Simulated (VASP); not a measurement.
# Ir (Im-3m) in VASP: single point with RPBE

Aim: the single point of Ir with RPBE.

All numbers are computed with VASP 6.6.1; they aren't measurements. Logs are shortened: lines on timing, memory, paths and dates and some standing lists are left out, and cuts for length are marked.

## (1) The cell of the first run

It takes space group Im-3m (No. 229, cubic). The conventional cell has a = 3.125 Å, b = 3.125 Å, c = 3.125 Å, α = 90.00°, β = 90.00°, γ = 90.00°. Ir (site symmetry m-3m) has 14 Ir at 2.71 to 3.13 Å within 3.6 Å.

This isn't the form of Ir at room conditions, which is fcc.

## (2) Single point, RPBE

INCAR reads:

```
ALGO     = Normal         # electronic algorithm
EDIFF    = 1E-6           # SCF threshold, eV
ENCUT    = 500            # plane-wave cutoff, eV
GGA      = RP             # functional
GGA_COMPAT= F            
ISIF     = 2              # what is computed and relaxed
ISMEAR   = -1             # smearing method
LASPH    = T              # aspherical terms in the spheres
LCHARG   = T              # write CHGCAR
LELF     = T              # ELF
LREAL    = F              # projectors in reciprocal space
LVHAR    = T            
LWAVE    = F              # write WAVECAR
NBANDS   = 10             # bands
NELM     = 120            # most SCF steps
PREC     = Accurate       # precision mode
SIGMA    = 0.1            # smearing width, eV
```

KPOINTS reads:

```
k-points
0
Gamma
  14 14 14
```

POSCAR reads:

```
Ir
1.0
   -1.5626226582      1.5626226582      1.5626226582
    1.5626226582     -1.5626226582      1.5626226582
    1.5626226582      1.5626226582     -1.5626226582
Ir
1
Direct
    0.0000000000      0.0000000000      0.0000000000
```

Potentials or basis: VASP PAW PBE potentials, release 64 (Ir).

Command:

```
> cat potpaw_PBE.64/Ir/POTCAR > POTCAR
> mpirun -np 1 vasp_std > vasp.out
```

OUTCAR:

```text
EDIFF = 1E-6
   ENCUT = 500
   GGA = RP
   ISIF = 2
   ISMEAR = -1
   LASPH = T
   LREAL = F
   NELM = 120
   PREC = Accurate

 ion  position               nearest neighbor table
   1  0.000  0.000  0.000-

  LATTYP: Found a body centered cubic cell.
 ALAT       =     3.1252453164

  Lattice vectors:

 A1 = (  -1.5626226582,   1.5626226582,   1.5626226582)
 A2 = (   1.5626226582,  -1.5626226582,   1.5626226582)
 A3 = (   1.5626226582,   1.5626226582,  -1.5626226582)

Analysis of symmetry for initial positions (statically):
=====================================================================
 Subroutine PRICEL returns:
 Original cell was already a primitive cell.

 Routine SETGRP: Setting up the symmetry group for a
 body centered cubic supercell.

 Subroutine GETGRP returns: Found 48 space group operations
 (whereof 48 operations were pure point group operations)
 out of a pool of 48 trial point group operations.

The static configuration has the point symmetry O_h .

Analysis of symmetry for dynamics (positions and initial velocities):
=====================================================================
 Subroutine PRICEL returns:
 Original cell was already a primitive cell.

 Routine SETGRP: Setting up the symmetry group for a
 body centered cubic supercell.

 Subroutine GETGRP returns: Found 48 space group operations
 (whereof 48 operations were pure point group operations)
 out of a pool of 48 trial point group operations.

The dynamic configuration has the point symmetry O_h .

 Subroutine INISYM returns: Found 48 space group operations
 (whereof 48 operations are pure point group operations),
 and found     1 'primitive' translations

----------------------------------------------------------------------------------------

                                     Primitive cell

  volume of cell :      15.2624

  direct lattice vectors                    reciprocal lattice vectors
    -1.562622658  1.562622658  1.562622658     0.000000000  0.319974882  0.319974882
     1.562622658 -1.562622658  1.562622658     0.319974882  0.000000000  0.319974882
     1.562622658  1.562622658 -1.562622658     0.319974882  0.319974882  0.000000000

  length of vectors
     2.706541837  2.706541837  2.706541837     0.452512817  0.452512817  0.452512817

  position of ions in fractional coordinates (direct lattice)
     0.000000000  0.000000000  0.000000000

  ion indices of the primitive-cell ions
   primitive index   ion index
                 1           1

----------------------------------------------------------------------------------------

 KPOINTS: k-points

Automatic generation of k-mesh.
 Grid dimensions read from file:
 generate k-points for:   14   14   14

 Generating k-lattice:

  Cartesian coordinates                     Fractional coordinates (reciprocal lattice)
     0.000000000  0.022855349  0.022855349     0.071428571  0.000000000  0.000000000
     0.022855349  0.000000000  0.022855349     0.000000000  0.071428571  0.000000000
     0.022855349  0.022855349  0.000000000     0.000000000  0.000000000  0.071428571

  Length of vectors
     0.032322344  0.032322344  0.032322344

  Shift w.r.t. Gamma in fractional coordinates (k-lattice)
     0.000000000  0.000000000  0.000000000

 Subroutine IBZKPT returns following result:
 ===========================================

 Found    104 irreducible k-points:

 Following reciprocal coordinates:
            Coordinates               Weight
  0.000000  0.000000  0.000000      1.000000
  0.071429  0.000000  0.000000     12.000000
  0.142857  0.000000  0.000000     12.000000
  0.214286  0.000000  0.000000     12.000000
  0.285714  0.000000  0.000000     12.000000
  0.357143  0.000000  0.000000     12.000000
[... 16 lines left out ...]
  0.285714  0.285714  0.000000     24.000000
  0.357143  0.285714  0.000000     24.000000
 [... further k-points ...]
   k-points           NKPTS =    104   k-points in BZ     NKDIM =    104   number of bands    NBANDS=     10
   number of dos      NEDOS =    301   number of ions     NIONS =      1
   total plane-waves  NPLWV =   8000
   dimension x,y,z NGX =    20 NGY =   20 NGZ =   20
   dimension x,y,z NGXF=    40 NGYF=   40 NGZF=   40
   ions per type =               1
   NGX,Y,Z   is equivalent  to a cutoff of  12.28, 12.28, 12.28 a.u.
   NGXF,Y,Z  is equivalent  to a cutoff of  24.57, 24.57, 24.57 a.u.
 SYSTEM =  unknown system
   PREC   = accura    normal or accurate (medium, high low for compatibility)
   ISTART =      0    job   : 0-new  1-cont  2-samecut
   ICHARG =      2    charge: 1-file 2-atom 10-const
   ISPIN  =      1    spin polarized calculation?
   LNONCOLLINEAR =      F non collinear calculations
   LSORBIT =      F    spin-orbit coupling
   LASPH  =      T    aspherical Exc in radial PAW
   ENCUT  =  500.0 eV  36.75 Ry    6.06 a.u.   4.93  4.93  4.93*2*pi/ulx,y,z
   NELM   =    120;   NELMIN=  2; NELMDL= -5     # of ELM steps
   EDIFF  = 0.1E-05   stopping-criterion for ELM
   LREAL  =      F    real-space projection
   EDIFFG = 0.1E-04   stopping-criterion for IOM
   NSW    =      0    number of steps for IOM
   IBRION =     -1    ionic relax: 0-MD 1-quasi-New 2-CG
   NFREE  =      0    steps in history (QN), initial steepest desc. (CG)
   ISIF   =      2    stress and relaxation
   ISYM   =      2    0-nonsym 1-usesym 2-fastsym
   POTIM  = 0.5000    time-step for ionic-motion
   TEBEG  =    0.0;   TEEND  =   0.0 temperature during run
   PSTRESS=    0.0 pullay stress
   NELECT =       9.0000    total number of electrons
   NUPDOWN=      -1.0000    fix difference up-down
   EMIN   =  10.00;   EMAX   =-10.00  energy-range for DOS
   EFERMI =   0.00;   METHOD = LEGACY
   ISMEAR =    -1;   SIGMA  =   0.10  broadening in eV -4-tet -1-fermi 0-gaus
   EFERMI_NEDOS =   21; number of points for ismear=-14 and -15
   IALGO  =     38    algorithm
   IMIX   =      4    mixing-type and parameters
     AMIX     =   0.40;   BMIX     =  1.00
     AMIX_MAG =   1.60;   BMIX_MAG =  1.00
  volume/ion in A,a.u.               =      15.26       103.00
  Fermi-wavevector in a.u.,A,eV,Ry     =   1.372824  2.594261 25.642165  1.884646
  Thomas-Fermi vector in A             =   2.498396
   LORBIT       =      0    0 simple, 1 ext, 2 COOP (PROOUT), +10 PAW based schemes
   GGA     = RP    functional components
   LHFCALC =     F    Hartree Fock is set to
   AEXX    =    0.0000 exact exchange contribution
   IVDW    =     0    specifies the selected vdW correction
   LEPSILON=     F    determine dielectric tensor
   LRPA    =     F    only Hartree local field effects (RPA)
 non-spin polarized calculation
  energy-cutoff  :      500.00
  volume of cell :       15.26
 maximum number of plane-waves:       399
   NGX =  9   NGY =  9   NGZ =  9

 number of electron       9.0000002 magnetization

 Free energy of the ion-electron system (eV)
  ---------------------------------------------------
  ext. energy  EPLUGINS =         0.00000000
  ---------------------------------------------------
  free energy    TOTEN  =        -7.61466310 eV

  energy without entropy =       -7.54085418  energy(sigma->0) =       -7.57775864

 E-fermi :   8.9971     XC(G=0): -13.4753

 val. band max:        8.9903719204   @ k =   0.2857   0.1429  -0.0000
 cond. band min:       9.0013478202   @ k =   0.2857   0.2143   0.0714
 fundamental gap:      0.0109758997
 Fermi energy:         8.9970916240

 k-point     1 :       0.0000    0.0000    0.0000
  band No.  band energies     occupation
      1      -1.0690      2.00000
      2       5.6767      2.00000
      3       5.6767      2.00000
      4       5.6767      2.00000
      5       8.5093      1.98488
      6       8.5093      1.98488
      7      25.9020      0.00000
      8      25.9020      0.00000
      9      25.9020      0.00000
     10      36.2112      0.00000

 k-point     2 :       0.0714    0.0000    0.0000
  band No.  band energies     occupation
      1      -0.8476      2.00000
      2       5.5779      2.00000
      3       5.6707      2.00000
      4       5.8686      2.00000
      5       8.3776      1.99593
      6       8.5162      1.98381
      7      26.0205      0.00000
      8      26.1564      0.00000
      9      26.2436      0.00000
     10      34.2073      0.00000

 k-point     3 :       0.1429    0.0000    0.0000
  band No.  band energies     occupation
      1      -0.2177      2.00000
      2       5.3113      2.00000
      3       5.6256      2.00000
      4       6.4308      2.00000
      5       8.1189      1.99969
      6       8.5430      1.97890
      7      26.1335      0.00000
      8      26.4489      0.00000
      9      27.2253      0.00000
     10      32.3550      0.00000

 k-point     4 :       0.2143    0.0000    0.0000
  band No.  band energies     occupation
      1       0.6896      2.00000
      2       4.9498      2.00000
      3       5.5548      2.00000
      4       7.3199      2.00000
      5       7.9921      1.99991
      6       8.6019      1.96229
      7      25.3884      0.00000
      8      25.5886      0.00000
      9      28.7301      0.00000
     10      32.0335      0.00000

 k-point     5 :       0.2857    0.0000    0.0000
  band No.  band energies     occupation
      1       1.5581      2.00000
      2       4.5766      2.00000
      3       5.7552      2.00000
      4       8.0895      1.99977
      5       8.4488      1.99172
      6       8.6972      1.90507
      7      22.8587      0.00000
      8      24.3790      0.00000
      9      30.3902      0.00000
     10      30.5780      0.00000

 k-point     6 :       0.3571    0.0000    0.0000
  band No.  band energies     occupation
      1       1.9847      2.00000
      2       4.2617      2.00000
      3       6.6533      2.00000
      4       8.3173      1.99777
      5       8.8131      1.72587
      6       9.6566      0.00273
      7      20.0179      0.00000
      8      23.1639      0.00000
      9      27.9296      0.00000
     10      32.5011      0.00000
[... 183 lines left out ...]
 k-point    21 :       0.2857    0.2143    0.0000
  band No.  band energies     occupation
      1       3.0854      2.00000
      2       4.4144      2.00000
      3       5.5664      2.00000
      4       8.1756      1.99946
      5       9.0523      0.73097
      6      12.6052      0.00000
      7      18.1208      0.00000
      8      21.7032      0.00000
      9      25.3714      0.00000
     10      30.7805      0.00000

 k-point    22 :       0.3571    0.2143   -0.0000
  band No.  band energies     occupation
      1       3.0912      2.00000
      2       4.3510      2.00000
      3       6.0348      2.00000
      4       8.3314      1.99743
      5       9.2359      0.16822
      6      14.1626      0.00000
      7      16.1680      0.00000
      8      20.7314      0.00000
      9      25.0752      0.00000
     10      31.8297      0.00000

 k-point    23 :       0.2857    0.2857    0.0000
  band No.  band energies     occupation
      1       3.3676      2.00000
      2       4.5697      2.00000
      3       5.4609      2.00000
      4       8.4375      1.99260
      5       9.0463      0.75860
      6      14.4024      0.00000
      7      16.7401      0.00000
      8      19.8331      0.00000
      9      25.6153      0.00000
     10      31.0329      0.00000

 k-point    24 :       0.3571    0.2857    0.0000
  band No.  band energies     occupation
      1       3.4290      2.00000
      2       4.6997      2.00000
      3       5.3860      2.00000
      4       8.6182      1.95576
      5       9.0288      0.84277
      6      15.3370      0.00000
      7      16.3118      0.00000
      8      18.7237      0.00000
      9      25.7898      0.00000
     10      31.5835      0.00000

 [... further k-points ...]

------------------------ aborting loop because EDIFF is reached ----------------------------------------

  FORCE on cell =-STRESS in cart. coord.  units (eV):
  Direction    XX          YY          ZZ          XY          YZ          ZX
  --------------------------------------------------------------------------------------
  -------------------------------------------------------------------------------------
  Total        0.0270326      0.0270326      0.0270326      0.0000000      0.0000000     -0.0000000
  in kB        2.8377668      2.8377668      2.8377668      0.0000000      0.0000000     -0.0000000
  external PRESSURE =       2.8377668 kB  Pullay stress =       0.0000000 kB

 VOLUME and BASIS-vectors are now :
 -----------------------------------------------------------------------------
  energy-cutoff  :      500.00
  volume of cell :       15.26
      direct lattice vectors                 reciprocal lattice vectors
    -1.562622658  1.562622658  1.562622658     0.000000000  0.319974882  0.319974882
     1.562622658 -1.562622658  1.562622658     0.319974882  0.000000000  0.319974882
     1.562622658  1.562622658 -1.562622658     0.319974882  0.319974882  0.000000000

 POSITION                                       TOTAL-FORCE (eV/Angst)
 -----------------------------------------------------------------------------------
      0.00000      0.00000      0.00000         0.000000     -0.000000      0.000000
 -----------------------------------------------------------------------------------
    total drift:                                0.000000     -0.000000      0.000000

  FREE ENERGIE OF THE ION-ELECTRON SYSTEM (eV)
  ---------------------------------------------------
  free  energy   TOTEN  =        -7.6146631010 eV

  energy  without entropy=       -7.5408541815  energy(sigma->0) =       -7.57775864
```

Run time: 15 s. Hardware: 1 thread of Intel Xeon 8481C, shared host; peak memory 0.14 GiB.

What came out:

- Free energy: -7.6147 eV
- Pressure: 0.3 GPa
- Band gap on the k mesh: zero (an odd number of electrons rules out a gap without spin polarisation)

Caveat: the PAW data sets were made with another functional, which shifts forces and pressure a little; spin-orbit coupling is left out, which moves the levels of the heavy elements.
